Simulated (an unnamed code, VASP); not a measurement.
## SiSeS: VASP beside the unnamed code

```
CELL_PARAMETERS angstrom
3.33467 0.00000 0.00000
-1.66733 2.88791 0.00000
0.00000 0.00000 29.57198
ATOMIC_POSITIONS crystal
Si 0.33333 0.66667 0.30611
S 0.66667 0.33333 0.35441
Se 0.66667 0.33333 0.25250
```

Alike in both runs: task single point; functional r2SCAN; k mesh 12 × 12 × 1; occupations fermi-dirac, width 0.02 eV; no spin polarisation.

|  | VASP | unnamed code |
| --- | --- | --- |
| version | VASP 6.6.1 | unnamed code |
| potentials or method | VASP PAW PBE potentials, release 64 (Si, S, Se) | plane waves, PAW |
| plane-wave cutoff (eV) | 520 | 500 |
| valence electrons in the cell | 16 | 26 |

The unnamed code gave:

- rms of the force components (eV/Å): 0.001

Q: What did VASP give for the same quantities?

A: rms of the force components (eV/Å): 0.012.

VASP's potentials were made for PBE, not for r2SCAN. Atom by atom the forces differ by 0.013 eV/Å (rms over components). VASP's potentials hold 16 valence electrons a cell and the unnamed code's 26, so a difference there can come from the potentials and not from the codes. The unnamed code's warnings: xc potential rough in thin density.

How long it took:

|  | VASP | unnamed code |
| --- | --- | --- |
| wall time | not given | 10 s |
| run on | 1 core | 4 threads |
| processor | Intel Xeon 6975P-C (Granite Rapids) | AMD EPYC 7R43 (Zen 3) |
| launch command | `mpirun -np 1 vasp_std > vasp.out` | `dft run input.yaml --threads 4 --pin off --max-ram 5529MiB --backend cpu --events-out ev --progress --plain --runs-dir out` |

Each time is that of a single run on a shared host, so it is rough. A time includes anything else that the run computed. The unnamed code was a development build.
